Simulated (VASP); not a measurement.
# Ga16N16F (a cell with a defect) in VASP: notebook, part 3 of 3

VASP 6.6.1. The steps go on from the part before.

## (5) Single point, PBE

INCAR reads:

```
ALGO = Normal
EDIFF = 1E-6
ENCUT = 520
GGA = PE
GGA_COMPAT = F
ISIF = 2
ISMEAR = -1
LASPH = T
LCHARG = F
LREAL = Auto
LWAVE = F
NBANDS = 170
NELECT = 296.0
NELM = 120
PREC = Accurate
SIGMA = 0.01
```

KPOINTS reads:

```
Automatic mesh
0
Gamma
  1 1 1
  0.25 0.25 0.25
```

POSCAR reads:

```
Ga16N16F
1.0
    6.4372426900      0.0000000000      0.0000000000
   -3.2186213500      5.5748157000      0.0000000000
    0.0000000000      0.0000000000     10.4870679900
Ga N F
16 16 1
Direct
    0.3294987639      0.1642005851      0.2500654141
    0.1647622334      0.3340711335      0.5032852848
    0.3429255798      0.1701841013      0.7524816286
    0.1670031353      0.3372197578      0.9957173931
    0.3337820094      0.6661509904      0.2524564542
    0.1649975969      0.8350981002      0.5030488031
    0.3343153720      0.6661669551      0.7497445432
    0.1673796678      0.8327430448      0.9950050872
    0.8354802036      0.1642883010      0.2499917043
    0.6651527500      0.3350896425      0.4970079344
    0.8303259885      0.1701625760      0.7526636623
    0.6658159595      0.3342054877      1.0072803008
    0.8358079634      0.6703412635      0.2500152571
    0.6661715420      0.8354884270      0.5032532453
    0.8302282649      0.6575230819      0.7524279434
    0.6629098146      0.8327460942      0.9957115764
    0.3297273495      0.1666551954      0.4393967889
    0.1690799218      0.3383381804      0.1902189441
    0.3624946497      0.1828804852      0.9331664493
    0.1666553423      0.3314132878      0.6907577034
    0.3324859321      0.6678423468      0.4421639112
    0.1692969331      0.8310870259      0.1898767131
    0.3327303762      0.6675386596      0.9362854336
    0.1665230232      0.8337902543      0.6901046133
    0.8333752343      0.1670474954      0.4394724059
    0.6665997974      0.3333758639      0.1959220634
    0.8178175855      0.1819313955      0.9334606212
    0.6675706955      0.3329489439      0.6810589964
    0.8335330402      0.6705505978      0.4393032451
    0.6616483316      0.8305291599      0.1901775598
    0.8175377215      0.6374840338      0.9330381008
    0.6692230072      0.8341735853      0.6907067835
   -0.0015570386      0.0016000529      0.0138978788
```

Potentials or basis: VASP PAW PBE potentials, release 64 (Ga_d, N, F).

The run is started by

```
cat potpaw_PBE.64/Ga_d/POTCAR potpaw_PBE.64/N/POTCAR potpaw_PBE.64/F/POTCAR > POTCAR
mpirun -np 1 vasp_std > vasp.out
```

OUTCAR:

```text
EDIFF = 1E-6
   ENCUT = 520
   GGA = PE
   ISIF = 2
   ISMEAR = -1
   LASPH = T
   LREAL = Auto
   NELECT = 296.0
   NELM = 120
   PREC = Accurate

 ion  position               nearest neighbor table
   1  0.329  0.164  0.250-  22 1.96  26 1.96  18 1.97  17 1.99
   2  0.165  0.334  0.503-  25 1.96  20 1.97  21 1.97  17 1.97
   3  0.343  0.170  0.752-  19 1.90  28 1.96  24 1.99  20 1.99
   4  0.167  0.337  0.996-  33 1.88  23 1.94  18 2.04  27 2.06  19 2.06
   5  0.334  0.666  0.252-  18 1.94  30 1.94  22 1.95  21 1.99
   6  0.165  0.835  0.503-  24 1.96  29 1.97  17 1.97  21 1.97
   7  0.334  0.666  0.750-  23 1.96  20 1.97  32 1.97  24 1.97
   8  0.167  0.833  0.995-  33 1.89  23 1.94  22 2.04  31 2.06  19 2.06
   9  0.835  0.164  0.250-  18 1.96  30 1.96  26 1.97  25 1.99
  10  0.665  0.335  0.497-  28 1.93  17 1.97  29 1.97  25 1.97
  11  0.830  0.170  0.753-  27 1.90  28 1.96  32 1.98  20 1.98
  12  0.666  0.334  0.007-  19 1.86  31 1.86  27 1.86  26 1.98
  13  0.836  0.670  0.250-  26 1.96  22 1.96  30 1.97  29 1.99
  14  0.666  0.835  0.503-  25 1.97  32 1.97  21 1.97  29 1.97
  15  0.830  0.658  0.752-  31 1.90  28 1.96  24 1.99  32 1.99
  16  0.663  0.833  0.996-  33 1.88  23 1.94  30 2.04  27 2.06  31 2.06
  17  0.330  0.167  0.439-  10 1.97   6 1.97   2 1.97   1 1.99
  18  0.169  0.338  0.190-   5 1.94   9 1.96   1 1.97   4 2.04
  19  0.362  0.183  0.933-  12 1.86   3 1.90   8 2.06   4 2.06
  20  0.167  0.331  0.691-   7 1.97   2 1.97  11 1.98   3 1.99
  21  0.332  0.668  0.442-  14 1.97   2 1.97   6 1.97   5 1.99
  22  0.169  0.831  0.190-   5 1.95   1 1.96  13 1.96   8 2.04
[... 8 lines left out ...]
  31  0.818  0.637  0.933-  12 1.86  15 1.90   8 2.06  16 2.06
  32  0.669  0.834  0.691-  14 1.97   7 1.97  11 1.98  15 1.99
  33  0.998  0.002  0.014-  16 1.88   4 1.88   8 1.89

  LATTYP: Found a hexagonal cell.
 ALAT       =     6.4372426900
 C/A-ratio  =     1.6291242221

  Lattice vectors:

 A1 = (   6.4372426900,   0.0000000000,   0.0000000000)
 A2 = (  -3.2186213500,   5.5748157000,   0.0000000000)
 A3 = (   0.0000000000,   0.0000000000,  10.4870679900)

Analysis of symmetry for initial positions (statically):
=====================================================================
 Subroutine PRICEL returns:
 Original cell was already a primitive cell.

 Routine SETGRP: Setting up the symmetry group for a
 hexagonal supercell.

 Subroutine GETGRP returns: Found  1 space group operations
 (whereof  1 operations were pure point group operations)
 out of a pool of 24 trial point group operations.

The static configuration has the point symmetry C_1 .

Analysis of symmetry for dynamics (positions and initial velocities):
=====================================================================
 Subroutine PRICEL returns:
 Original cell was already a primitive cell.

 Routine SETGRP: Setting up the symmetry group for a
 hexagonal supercell.

 Subroutine GETGRP returns: Found  1 space group operations
 (whereof  1 operations were pure point group operations)
 out of a pool of 24 trial point group operations.

The dynamic configuration has the point symmetry C_1 .

 Subroutine INISYM returns: Found  1 space group operations
 (whereof  1 operations are pure point group operations),
 and found     1 'primitive' translations

[... 111 lines left out ...]
 Following reciprocal coordinates:
            Coordinates               Weight
  0.250000  0.250000  0.250000      2.000000
 -0.250000  0.500000  0.250000      2.000000
  0.500000  0.250000  0.250000      2.000000
 -0.250000 -0.250000  0.250000      2.000000
  0.250000  0.500000  0.250000      2.000000
  0.500000 -0.250000  0.250000      2.000000
   k-points           NKPTS =      6   k-points in BZ     NKDIM =      6   number of bands    NBANDS=    170
   number of dos      NEDOS =    301   number of ions     NIONS =     33
   total plane-waves  NPLWV = 184320
   dimension x,y,z NGX =    48 NGY =   48 NGZ =   80
   dimension x,y,z NGXF=    96 NGYF=   96 NGZF=  160
   ions per type =              16  16   1
   NGX,Y,Z   is equivalent  to a cutoff of  12.40, 12.40, 12.68 a.u.
   NGXF,Y,Z  is equivalent  to a cutoff of  24.79, 24.79, 25.36 a.u.
 SYSTEM =  unknown system
   PREC   = accura    normal or accurate (medium, high low for compatibility)
   ISTART =      0    job   : 0-new  1-cont  2-samecut
   ICHARG =      2    charge: 1-file 2-atom 10-const
   ISPIN  =      1    spin polarized calculation?
   LNONCOLLINEAR =      F non collinear calculations
   LSORBIT =      F    spin-orbit coupling
   LASPH  =      T    aspherical Exc in radial PAW
   ENCUT  =  520.0 eV  38.22 Ry    6.18 a.u.  11.97 11.97 19.50*2*pi/ulx,y,z
   NELM   =    120;   NELMIN=  2; NELMDL= -5     # of ELM steps
   EDIFF  = 0.1E-05   stopping-criterion for ELM
   LREAL  =      T    real-space projection
   EDIFFG = 0.1E-04   stopping-criterion for IOM
   NSW    =      0    number of steps for IOM
   IBRION =     -1    ionic relax: 0-MD 1-quasi-New 2-CG
   NFREE  =      0    steps in history (QN), initial steepest desc. (CG)
   ISIF   =      2    stress and relaxation
   ISYM   =      2    0-nonsym 1-usesym 2-fastsym
   POTIM  = 0.5000    time-step for ionic-motion
   TEBEG  =    0.0;   TEEND  =   0.0 temperature during run
   PSTRESS=    0.0 pullay stress
   NELECT =     296.0000    total number of electrons
   NUPDOWN=      -1.0000    fix difference up-down
   EMIN   =  10.00;   EMAX   =-10.00  energy-range for DOS
   EFERMI =   0.00;   METHOD = LEGACY
   ISMEAR =    -1;   SIGMA  =   0.01  broadening in eV -4-tet -1-fermi 0-gaus
   EFERMI_NEDOS =   21; number of points for ismear=-14 and -15
   IALGO  =     38    algorithm
   IMIX   =      4    mixing-type and parameters
     AMIX     =   0.40;   BMIX     =  1.00
     AMIX_MAG =   1.60;   BMIX_MAG =  1.00
  volume/ion in A,a.u.               =      11.40        76.96
  Fermi-wavevector in a.u.,A,eV,Ry     =   1.511160  2.855679 31.070344  2.283606
  Thomas-Fermi vector in A             =   2.621254
   LORBIT       =      0    0 simple, 1 ext, 2 COOP (PROOUT), +10 PAW based schemes
   GGA     = PE    functional components
   LHFCALC =     F    Hartree Fock is set to
   AEXX    =    0.0000 exact exchange contribution
   IVDW    =     0    specifies the selected vdW correction
   LEPSILON=     F    determine dielectric tensor
   LRPA    =     F    only Hartree local field effects (RPA)
 non-spin polarized calculation
  energy-cutoff  :      520.00
  volume of cell :      376.34
 maximum number of plane-waves:     10144
   NGX = 23   NGY = 23   NGZ = 39

 number of electron     296.0000005 magnetization

 Free energy of the ion-electron system (eV)
  ---------------------------------------------------
  ext. energy  EPLUGINS =         0.00000000
  ---------------------------------------------------
  free energy    TOTEN  =      -192.25483472 eV

  energy without entropy =     -192.25483472  energy(sigma->0) =     -192.25483472

 E-fermi :   5.7574     XC(G=0): -11.6749

 val. band max:        5.5230224637   @ k =  -0.2500  -0.2500   0.2500
 cond. band min:       9.0940673103   @ k =   0.2500   0.5000   0.2500
 fundamental gap:      3.5710448465
 Fermi energy:         5.7574134846

 k-point     1 :       0.2500    0.2500    0.2500
  band No.  band energies     occupation
      1     -18.8769      2.00000
      2     -10.3194      2.00000
      3     -10.1083      2.00000
      4     -10.0618      2.00000
      5     -10.0258      2.00000
      6      -9.9447      2.00000
[... 967 lines left out ...]
    159      11.1411      0.00000
    160      11.1592      0.00000
 [bands above 160 left out]

------------------------ aborting loop because EDIFF is reached ----------------------------------------

  FORCE on cell =-STRESS in cart. coord.  units (eV):
  Direction    XX          YY          ZZ          XY          YZ          ZX
  --------------------------------------------------------------------------------------
  -------------------------------------------------------------------------------------
  Total       23.1002345     23.2276748     20.7805801      0.1075654     -0.0163611      0.0589074
  in kB       98.3427822     98.8853236     88.4675028      0.4579297     -0.0696527      0.2507817
  external PRESSURE =      95.2318695 kB  Pullay stress =       0.0000000 kB

 VOLUME and BASIS-vectors are now :
 -----------------------------------------------------------------------------
  energy-cutoff  :      520.00
  volume of cell :      376.34
      direct lattice vectors                 reciprocal lattice vectors
     6.437242690  0.000000000  0.000000000     0.155346015  0.089689064  0.000000000
    -3.218621350  5.574815700  0.000000000     0.000000000  0.179378127  0.000000000
     0.000000000  0.000000000 10.487067990     0.000000000  0.000000000  0.095355537

 POSITION                                       TOTAL-FORCE (eV/Angst)
 -----------------------------------------------------------------------------------
      1.59256      0.91539      2.62245        -0.065635      0.031701     -0.092319
     -0.01463      1.86238      5.27799         0.057481     -0.020811     -0.066837
      1.65974      0.94874      7.89133        -0.078431      0.021286     -0.193955
     -0.01034      1.87994     10.44216         0.039674      0.169067     -0.093414
      0.00455      3.71367      2.64753        -0.082113      0.052267      0.063478
     -1.62574      4.65552      5.27551         0.061371     -0.030212     -0.086111
[... 25 lines left out ...]
      1.62306      4.65036      7.24349        -0.006232     -0.034317     -0.123742
      6.42207      0.00892      0.14575         0.264386     -0.156240      3.286569
 -----------------------------------------------------------------------------------
    total drift:                                0.004170     -0.000562      0.002774

  FREE ENERGIE OF THE ION-ELECTRON SYSTEM (eV)
  ---------------------------------------------------
  free  energy   TOTEN  =      -192.2548347157 eV

  energy  without entropy=     -192.2548347157  energy(sigma->0) =     -192.25483472
```

It took 21 min on 1 thread of AMD EPYC 7R13 (Zen 3), shared host; peak memory 0.54 GiB.

Results:

```yaml
Free_energy: -192.2548 eV
Largest_force: 3.301 eV/Å
```

Forces in eV/Å, atoms in the order of the input:
```
Ga  -0.066  0.032 -0.092
Ga   0.057 -0.021 -0.067
Ga  -0.078  0.021 -0.194
Ga   0.040  0.169 -0.093
Ga  -0.082  0.052  0.063
Ga   0.061 -0.030 -0.086
Ga  -0.036  0.026 -0.078
Ga   0.048 -0.020 -0.024
Ga  -0.033  0.018 -0.070
Ga   0.063 -0.035 -0.067
Ga  -0.036  0.028 -0.165
Ga   0.063 -0.036 -0.376
Ga  -0.045  0.054 -0.092
Ga   0.047 -0.028 -0.068
Ga  -0.062  0.060 -0.200
Ga  -0.130 -0.114 -0.095
N    0.004  0.012 -0.045
N    0.021  0.101  0.039
N   -0.249 -0.194 -0.284
N    0.001  0.008 -0.128
N   -0.018  0.005  0.034
N    0.127 -0.094  0.040
N    0.009 -0.013 -0.080
N    0.013 -0.001 -0.028
N   -0.003 -0.010 -0.066
N    0.020 -0.016 -0.216
N    0.073 -0.036 -0.377
N   -0.006 -0.002 -0.094
N   -0.005 -0.016 -0.034
N   -0.090 -0.050  0.044
N    0.035  0.318 -0.264
N   -0.006 -0.034 -0.124
F    0.264 -0.156  3.287
```

Caveat: the k points lie up to 0.56 Å⁻¹ apart; the cell carries a net charge on a neutralising background, which shifts energy and pressure; the cell is charged against a uniform background, so pressure and absolute levels hang on convention.
